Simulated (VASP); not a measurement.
# PtS2 in VASP: a series of runs

The runs below take PtS2 through single point, with r2SCAN, PBE.

Program: VASP 6.6.1. These are calculated values, not measurements. Logs are shortened: lines on timing, memory, paths and dates and some standing lists are left out, and cuts for length are marked.

## (1) The cell of the first run

The cell holds a slab with vacuum, 3 atoms: a = 3.440 Å, b = 3.440 Å, c = 30.124 Å, α = 90.00°, β = 90.00°, γ = 120.00°.

## (2) Single point, r2SCAN

POSCAR

```
PtS2
1.0
    3.4404236340      0.0000000000      0.0000000000
   -1.7202118170      2.9794942669      0.0000000000
    0.0000000000      0.0000000000     30.1235288008
Pt S
1 2
Direct
    0.3333333333      0.6666666667      0.2987697776
    0.6666666667      0.3333333333      0.3454398808
    0.6666666667      0.3333333333      0.2520996743
```

INCAR.step1

```
SYSTEM = PtS2
  PREC = Accurate
  ENCUT = 440
  ISMEAR = -1
  SIGMA = 0.02
  LREAL = .FALSE.
  LASPH = .TRUE.
  NELM = 120
  LDIPOL = .TRUE.
  IDIPOL = 3
  DIPOL = 0.5 0.5 0.299
  NBANDS = 18
  GGA = PE
  ALGO = Normal
  EDIFF = 1E-5
  LWAVE = .TRUE.
  LCHARG = .FALSE.
  GGA_COMPAT = .FALSE.
  NELMDL = -8
```

INCAR.step2

```
SYSTEM = PtS2
  PREC = Accurate
  ENCUT = 440
  EDIFF = 1E-6
  ISMEAR = -1
  SIGMA = 0.02
  LREAL = .FALSE.
  LASPH = .TRUE.
  NELM = 120
  ALGO = Normal
  ISIF = 2
  LWAVE = .FALSE.
  LCHARG = .FALSE.
  LDIPOL = .TRUE.
  IDIPOL = 3
  DIPOL = 0.5 0.5 0.299
  METAGGA = R2SCAN
  LMIXTAU = .TRUE.
  NBANDS = 18
  ISTART = 1
  GGA_COMPAT = .FALSE.
```

KPOINTS

```
Automatic mesh
0
G
  6 6 1
  0 0 0
```

Potentials or basis: VASP PAW PBE potentials, release 64 (Pt, S).

Command:

```sh
cat potpaw_PBE.64/Pt/POTCAR potpaw_PBE.64/S/POTCAR > POTCAR
cp INCAR.step1 INCAR
mpirun -np 1 vasp_std > vasp.out
cp INCAR.step2 INCAR
mpirun -np 1 vasp_std > vasp.out
```

OUTCAR:

```text
SYSTEM = PtS2
   PREC = Accurate
   ENCUT = 440
   EDIFF = 1E-6
   ISMEAR = -1
   LREAL = .FALSE.
   LASPH = .TRUE.
   NELM = 120
   ISIF = 2
   METAGGA = R2SCAN
   ISTART = 1

 ion  position               nearest neighbor table
   1  0.333  0.667  0.299-   2 2.43   2 2.43   2 2.43   3 2.43   3 2.43   3 2.43
   2  0.667  0.333  0.345-   1 2.43   1 2.43   1 2.43
   3  0.667  0.333  0.252-   1 2.43   1 2.43   1 2.43

  LATTYP: Found a hexagonal cell.
 ALAT       =     3.4404236340
 C/A-ratio  =     8.7557615007

  Lattice vectors:

 A1 = (   3.4404236340,   0.0000000000,   0.0000000000)
 A2 = (  -1.7202118170,   2.9794942669,   0.0000000000)
 A3 = (   0.0000000000,   0.0000000000,  30.1235288008)

Analysis of symmetry for initial positions (statically):
=====================================================================
 Subroutine PRICEL returns:
 Original cell was already a primitive cell.

 Routine SETGRP: Setting up the symmetry group for a
 hexagonal supercell.

 Subroutine GETGRP returns: Found 12 space group operations
 (whereof  6 operations were pure point group operations)
 out of a pool of 24 trial point group operations.

The static configuration has the point symmetry C_3v.
 The point group associated with its full space group is D_3h.

Analysis of symmetry for dynamics (positions and initial velocities):
=====================================================================
 Subroutine PRICEL returns:
 Original cell was already a primitive cell.

 Routine SETGRP: Setting up the symmetry group for a
 hexagonal supercell.

 Subroutine GETGRP returns: Found 12 space group operations
 (whereof  6 operations were pure point group operations)
 out of a pool of 24 trial point group operations.

The dynamic configuration has the point symmetry C_3v.
 The point group associated with its full space group is D_3h.

 Subroutine INISYM returns: Found 12 space group operations
 (whereof  6 operations are pure point group operations),
 and found     1 'primitive' translations

----------------------------------------------------------------------------------------

                                     Primitive cell

  volume of cell :     308.7879

  direct lattice vectors                    reciprocal lattice vectors
     3.440423634  0.000000000  0.000000000     0.290661880  0.167813714  0.000000000
    -1.720211817  2.979494267  0.000000000     0.000000000  0.335627429  0.000000000
     0.000000000  0.000000000 30.123528801     0.000000000  0.000000000  0.033196642

  length of vectors
     3.440423634  3.440423634 30.123528801     0.335627429  0.335627429  0.033196642

  position of ions in fractional coordinates (direct lattice)
     0.333333333  0.666666667  0.298769778
     0.666666667  0.333333333  0.345439881
     0.666666667  0.333333333  0.252099674

  ion indices of the primitive-cell ions
   primitive index   ion index
                 1           1
                 2           2
                 3           3

----------------------------------------------------------------------------------------

 KPOINTS: Automatic mesh

Automatic generation of k-mesh.
 Grid dimensions read from file:
 generate k-points for:    6    6    1

 Generating k-lattice:

  Cartesian coordinates                     Fractional coordinates (reciprocal lattice)
     0.048443647  0.027968952  0.000000000     0.166666667  0.000000000  0.000000000
     0.000000000  0.055937905  0.000000000     0.000000000  0.166666667  0.000000000
     0.000000000  0.000000000  0.033196642     0.000000000  0.000000000  1.000000000

  Length of vectors
     0.055937905  0.055937905  0.033196642

  Shift w.r.t. Gamma in fractional coordinates (k-lattice)
     0.000000000  0.000000000  0.000000000

 Subroutine IBZKPT returns following result:
 ===========================================

 Found      7 irreducible k-points:

 Following reciprocal coordinates:
            Coordinates               Weight
  0.000000  0.000000  0.000000      1.000000
  0.166667 -0.000000  0.000000      6.000000
  0.333333 -0.000000  0.000000      6.000000
  0.500000 -0.000000  0.000000      3.000000
  0.166667  0.166667  0.000000      6.000000
  0.333333  0.166667  0.000000     12.000000
  0.333333  0.333333  0.000000      2.000000
   k-points           NKPTS =      7   k-points in BZ     NKDIM =      7   number of bands    NBANDS=     18
   number of dos      NEDOS =    301   number of ions     NIONS =      3
   total plane-waves  NPLWV = 120960
   dimension x,y,z NGX =    24 NGY =   24 NGZ =  210
   dimension x,y,z NGXF=    48 NGYF=   48 NGZF=  420
   ions per type =               1   2
   NGX,Y,Z   is equivalent  to a cutoff of  11.60, 11.60, 11.59 a.u.
   NGXF,Y,Z  is equivalent  to a cutoff of  23.19, 23.19, 23.18 a.u.
 SYSTEM =  PtS2
   PREC   = accura    normal or accurate (medium, high low for compatibility)
   ISTART =      1    job   : 0-new  1-cont  2-samecut
   ICHARG =      0    charge: 1-file 2-atom 10-const
   ISPIN  =      1    spin polarized calculation?
   LNONCOLLINEAR =      F non collinear calculations
   LSORBIT =      F    spin-orbit coupling
   LASPH  =      T    aspherical Exc in radial PAW
   ENCUT  =  440.0 eV  32.34 Ry    5.69 a.u.   5.88  5.88 51.52*2*pi/ulx,y,z
   NELM   =    120;   NELMIN=  2; NELMDL=  0     # of ELM steps
   EDIFF  = 0.1E-05   stopping-criterion for ELM
   LREAL  =      F    real-space projection
   EDIFFG = 0.1E-04   stopping-criterion for IOM
   NSW    =      0    number of steps for IOM
   IBRION =     -1    ionic relax: 0-MD 1-quasi-New 2-CG
   NFREE  =      0    steps in history (QN), initial steepest desc. (CG)
   ISIF   =      2    stress and relaxation
   ISYM   =      2    0-nonsym 1-usesym 2-fastsym
   POTIM  = 0.5000    time-step for ionic-motion
   TEBEG  =    0.0;   TEEND  =   0.0 temperature during run
   PSTRESS=    0.0 pullay stress
   NELECT =      22.0000    total number of electrons
   NUPDOWN=      -1.0000    fix difference up-down
   EMIN   =  10.00;   EMAX   =-10.00  energy-range for DOS
   EFERMI =   0.00;   METHOD = LEGACY
   ISMEAR =    -1;   SIGMA  =   0.02  broadening in eV -4-tet -1-fermi 0-gaus
   EFERMI_NEDOS =   21; number of points for ismear=-14 and -15
   IALGO  =     38    algorithm
   IMIX   =      4    mixing-type and parameters
     AMIX     =   0.40;   BMIX     =  1.00
     AMIX_MAG =   1.60;   BMIX_MAG =  1.00
  volume/ion in A,a.u.               =     102.93       694.60
  Fermi-wavevector in a.u.,A,eV,Ry     =   0.678676  1.282511  6.266853  0.460601
  Thomas-Fermi vector in A             =   1.756649
   LORBIT       =      0    0 simple, 1 ext, 2 COOP (PROOUT), +10 PAW based schemes
   METAGGA = R2SCAN    functional components
   LHFCALC =     F    Hartree Fock is set to
   AEXX    =    0.0000 exact exchange contribution
   IVDW    =     0    specifies the selected vdW correction
   LEPSILON=     F    determine dielectric tensor
   LRPA    =     F    only Hartree local field effects (RPA)
 non-spin polarized calculation
  energy-cutoff  :      440.00
  volume of cell :      308.79
 maximum number of plane-waves:      6520
 NGX is ok and might be reduce to    24
   NGX = 11   NGY = 11   NGZ =103

 dipolmoment           0.000000      0.000000     -0.000001 electrons x Angstroem

 number of electron      22.0000009 magnetization

 dipolmoment           0.000000      0.000000      0.000001 electrons x Angstroem

 Free energy of the ion-electron system (eV)
  ---------------------------------------------------
  ext. energy  EPLUGINS =         0.00000000
  ---------------------------------------------------
  free energy    TOTEN  =       -66.83812790 eV

  energy without entropy =      -66.82905471  energy(sigma->0) =      -66.83359131

 E-fermi :  -3.2489     XC(G=0):  -2.3439

 val. band max:       -3.2526422386   @ k =   0.1667   0.1667   0.0000
 cond. band min:      -3.0428913749   @ k =   0.1667  -0.0000   0.0000
 fundamental gap:      0.2097508636
 Fermi energy:        -3.2489359354

 k-point     1 :       0.0000    0.0000    0.0000
  band No.  band energies     occupation
      1     -19.1397      2.00000
      2     -17.1284      2.00000
      3     -10.2382      2.00000
      4      -8.9080      2.00000
      5      -8.9080      2.00000
      6      -8.0825      2.00000
      7      -8.0825      2.00000
      8      -5.8384      2.00000
      9      -5.0488      2.00000
     10      -2.8315      0.00000
     11      -2.8315      0.00000
     12      -2.4739      0.00000
     13      -2.4739      0.00000
     14       0.4798      0.00000
     15       2.0497      0.00000
     16       2.1185      0.00000
     17       2.3379      0.00000
     18       2.7064      0.00000

 k-point     2 :       0.1667   -0.0000    0.0000
  band No.  band energies     occupation
      1     -18.8410      2.00000
      2     -17.0219      2.00000
      3      -9.9761      2.00000
      4      -9.2223      2.00000
      5      -8.5854      2.00000
      6      -8.3616      2.00000
      7      -8.3423      2.00000
      8      -6.2263      2.00000
      9      -4.9129      2.00000
     10      -3.2972      1.83596
     11      -3.2868      1.73825
     12      -3.0429      0.00007
     13      -2.4902      0.00000
     14       1.6966      0.00000
     15       2.4918      0.00000
     16       2.5795      0.00000
     17       2.7924      0.00000
     18       3.1725      0.00000

 k-point     3 :       0.3333   -0.0000    0.0000
  band No.  band energies     occupation
      1     -18.1599      2.00000
      2     -16.7907      2.00000
      3     -10.2371      2.00000
      4      -8.9874      2.00000
      5      -8.8296      2.00000
      6      -8.7793      2.00000
      7      -7.7602      2.00000
      8      -6.9098      2.00000
      9      -5.6718      2.00000
     10      -4.3641      2.00000
     11      -4.1777      2.00000
     12      -2.6011      0.00000
     13      -1.9368      0.00000
     14       1.5760      0.00000
     15       3.3536      0.00000
     16       3.8542      0.00000
     17       4.1105      0.00000
     18       4.4368      0.00000

 k-point     4 :       0.5000   -0.0000    0.0000
  band No.  band energies     occupation
      1     -17.7603      2.00000
      2     -16.6641      2.00000
      3     -10.5439      2.00000
      4      -9.0322      2.00000
      5      -9.0127      2.00000
      6      -8.9961      2.00000
      7      -7.1277      2.00000
      8      -6.4060      2.00000
      9      -6.0947      2.00000
     10      -5.3124      2.00000
     11      -4.9030      2.00000
     12      -1.9882      0.00000
     13      -1.7117      0.00000
     14       0.7016      0.00000
     15       3.7618      0.00000
     16       3.8024      0.00000
     17       5.0337      0.00000
     18       5.8793      0.00000

 k-point     5 :       0.1667    0.1667    0.0000
  band No.  band energies     occupation
      1     -18.3450      2.00000
      2     -16.8493      2.00000
      3      -9.9886      2.00000
      4      -9.1497      2.00000
      5      -9.0398      2.00000
      6      -8.3418      2.00000
      7      -8.0243      2.00000
      8      -6.8663      2.00000
      9      -5.2896      2.00000
     10      -4.2994      2.00000
     11      -3.7781      2.00000
     12      -3.2526      1.09239
     13      -1.9427      0.00000
     14       2.5172      0.00000
     15       3.1889      0.00000
     16       3.4526      0.00000
     17       3.6911      0.00000
     18       4.0704      0.00000

 k-point     6 :       0.3333    0.1667    0.0000
  band No.  band energies     occupation
      1     -17.7728      2.00000
      2     -16.6562      2.00000
      3     -10.2338      2.00000
      4      -9.7267      2.00000
      5      -8.8628      2.00000
      6      -8.1022      2.00000
      7      -7.5490      2.00000
      8      -6.9705      2.00000
      9      -6.1243      2.00000
     10      -5.7341      2.00000
     11      -4.1316      2.00000
     12      -2.5173      0.00000
     13      -1.7539      0.00000
     14       1.5588      0.00000
     15       4.0203      0.00000
     16       4.8730      0.00000
     17       4.9104      0.00000
     18       5.1249      0.00000

 k-point     7 :       0.3333    0.3333    0.0000
  band No.  band energies     occupation
      1     -17.5720      2.00000
      2     -16.5785      2.00000
      3     -10.1605      2.00000
      4      -9.8486      2.00000
      5      -8.5656      2.00000
      6      -8.4720      2.00000
      7      -7.1614      2.00000
      8      -6.9515      2.00000
      9      -6.7213      2.00000
     10      -6.4919      2.00000
     11      -3.8223      2.00000
     12      -2.4370      0.00000
     13      -1.8981      0.00000
     14       2.1723      0.00000
     15       2.5617      0.00000
     16       5.8657      0.00000
     17       6.3302      0.00000
     18       6.6404      0.00000

------------------------ aborting loop because EDIFF is reached ----------------------------------------

 vacuum level on the upper side and lower side of the slab       (xc-potential included)         0.000         0.000

  FORCE on cell =-STRESS in cart. coord.  units (eV):
  Direction    XX          YY          ZZ          XY          YZ          ZX
  --------------------------------------------------------------------------------------
  -------------------------------------------------------------------------------------
  Total       -0.0778256     -0.0778256      0.0536778      0.0000000      0.0000000      0.0000000
  in kB       -0.4038058     -0.4038058      0.2785127      0.0000000      0.0000000      0.0000000
  external PRESSURE =      -0.1763663 kB  Pullay stress =       0.0000000 kB

 VOLUME and BASIS-vectors are now :
 -----------------------------------------------------------------------------
  energy-cutoff  :      440.00
  volume of cell :      308.79
      direct lattice vectors                 reciprocal lattice vectors
     3.440423634  0.000000000  0.000000000     0.290661880  0.167813714  0.000000000
    -1.720211817  2.979494267  0.000000000     0.000000000  0.335627429  0.000000000
     0.000000000  0.000000000 30.123528801     0.000000000  0.000000000  0.033196642

 POSITION                                       TOTAL-FORCE (eV/Angst)
 -----------------------------------------------------------------------------------
     -0.00000      1.98633      9.00000        -0.000000     -0.000000     -0.000000
      1.72021      0.99316     10.40587         0.000000      0.000000      0.026836
      1.72021      0.99316      7.59413         0.000000      0.000000     -0.026836
 -----------------------------------------------------------------------------------
    total drift:                                0.000001      0.000000      0.000014

  FREE ENERGIE OF THE ION-ELECTRON SYSTEM (eV)
  ---------------------------------------------------
  free  energy   TOTEN  =       -66.8381278984 eV

  energy  without entropy=      -66.8290547134  energy(sigma->0) =      -66.83359131

 vacuum level on the upper side and lower side of the slab         2.175         2.175
```

It took 2.8 min on 1 thread of Intel Xeon 8481C, shared host; peak memory 0.39 GiB.

What came out:

- Free energy: -66.8381 eV
- Largest force: 0.027 eV/Å
- Band gap on the k mesh: zero (bands 11 and 12 overlap by 0.42 eV)

Forces in eV/Å, atoms in the order of the input:
```
Pt   0.000  0.000  0.000
S    0.000  0.000  0.027
S    0.000  0.000 -0.027
```

Levels at points of the mesh, in eV from the Fermi level:
| k point | band 7 | band 8 | band 9 | band 10 | band 11 | band 12 | band 13 | band 14 | band 15 | band 16 |
| --- | --- | --- | --- | --- | --- | --- | --- | --- | --- | --- |
| (0.00, 0.00, 0.00) | -4.83 | -2.59 | -1.80 | 0.42 | 0.42 | 0.78 | 0.78 | 3.73 | 5.30 | 5.37 |
| (0.50, 0.00, 0.00) | -3.88 | -3.16 | -2.85 | -2.06 | -1.65 | 1.26 | 1.54 | 3.95 | 7.01 | 7.05 |

Caveat: the PAW data sets were made with another functional, which shifts forces and pressure a little; spin-orbit coupling is left out, which moves the levels of the heavy elements.

## (3) Single point, PBE

INCAR

```
ALGO = Normal ; DIPOL = 0.5 0.5 0.299
EDIFF = 1E-6 ; ENCUT = 400
GGA = PE ; GGA_COMPAT = F
IDIPOL = 3 ; ISIF = 2
ISMEAR = -1 ; ISYM = 0
LASPH = T ; LCHARG = F
LDIPOL = T ; LREAL = F
LWAVE = F ; NBANDS = 18
NELM = 120 ; NELMDL = -8
PREC = Accurate ; SIGMA = 0.02
```

KPOINTS

```
k-points
0
Gamma
  6 6 1
```

POSCAR is that of step 2.

Potentials or basis: VASP PAW PBE potentials, release 64 (Pt, S).

Command:

```sh
cat potpaw_PBE.64/Pt/POTCAR potpaw_PBE.64/S/POTCAR > POTCAR
mpirun -np 1 vasp_std > vasp.out
```

Run time: 86 s. Hardware: 1 thread of Intel Xeon 8481C, shared host; peak memory 0.36 GiB.

It converged, with:

* Free energy: -13.6513 eV
* Largest force: 0.168 eV/Å
* Band gap on the k mesh: zero (bands 11 and 12 overlap by 0.44 eV)

Forces on the atoms (eV/Å):
```
Pt   0.000  0.000  0.000
S    0.000  0.000  0.168
S    0.000  0.000 -0.168
```

Levels at points of the mesh, in eV from the Fermi level:
```tsv
k point	band 8	band 9	band 10	band 11	band 12	band 13	band 14	band 15
(0.00, 0.00, 0.00)	-2.39	-1.68	0.41	0.41	0.78	0.78	3.28	4.87
(0.50, 0.00, 0.00)	-2.95	-2.70	-1.93	-1.53	1.18	1.47	3.66	6.58
(0.00, 0.50, 0.00)	-2.95	-2.70	-1.93	-1.53	1.18	1.47	3.66	6.58
(0.50, 0.50, 0.00)	-2.95	-2.70	-1.93	-1.53	1.18	1.47	3.66	6.58
```

Caveat: spin-orbit coupling is left out, which moves the levels of the heavy elements.

## (4) Single point, PBE

INCAR

```
SYSTEM = PtS2
ALGO     = Normal         ! electronic algorithm
DIPOL    = 0.5 0.5 0.299
EDIFF    = 1E-6           ! SCF threshold, eV
ENCUT    = 400            ! plane-wave cutoff, eV
GGA      = PE             ! functional
GGA_COMPAT= .FALSE.      
IDIPOL   = 3            
ISIF     = 2              ! what is computed and relaxed
ISMEAR   = -1             ! smearing method
LASPH    = .TRUE.         ! aspherical terms in the spheres
LCHARG   = .TRUE.         ! write CHGCAR
LDIPOL   = .TRUE.       
LELF     = .TRUE.         ! ELF
LREAL    = .FALSE.        ! projectors in reciprocal space
LVACPOTAV= .TRUE.       
LVHAR    = .TRUE.       
LWAVE    = .FALSE.        ! write WAVECAR
NBANDS   = 18             ! bands
NELM     = 120            ! most SCF steps
NELMDL   = -8           
PREC     = Accurate       ! precision mode
SIGMA    = 0.02           ! smearing width, eV
```

KPOINTS

```
k-points
0
G
  6 6 1
  0 0 0
```

POSCAR is that of step 3.

Command:

```sh
cat potpaw_PBE.64/Pt/POTCAR potpaw_PBE.64/S/POTCAR > POTCAR
mpirun -np 1 vasp_std > vasp.out
```

Wall time 92 s (1 thread of Intel Xeon 8481C, shared host); peak memory 0.32 GiB.

It converged, with:

```yaml
Free_energy: -13.6513 eV
Largest_force: 0.168 eV/Å
Band_gap_on_the_k_mesh: zero (bands 11 and 12 overlap by 0.44 eV)
Work_function_of_the_upper_face: 5.31 eV
Work_function_of_the_lower_face: 5.31 eV
```

Forces on the atoms (eV/Å):
```
Pt   0.000  0.000  0.000
S    0.000  0.000  0.168
S    0.000  0.000 -0.168
```

Levels at points of the mesh, in eV from the Fermi level:
```csv
k point,band 7,band 8,band 9,band 10,band 11,band 12,band 13,band 14,band 15,band 16
"(0.00, 0.00, 0.00)",-4.62,-2.39,-1.68,0.41,0.41,0.78,0.78,3.28,4.87,4.93
"(0.50, 0.00, 0.00)",-3.65,-2.95,-2.70,-1.93,-1.53,1.18,1.47,3.66,6.58,6.58
```

Caveat: spin-orbit coupling is left out, which moves the levels of the heavy elements.

The gap in the log of VASP goes by the Fermi energy; the results here count the filled bands.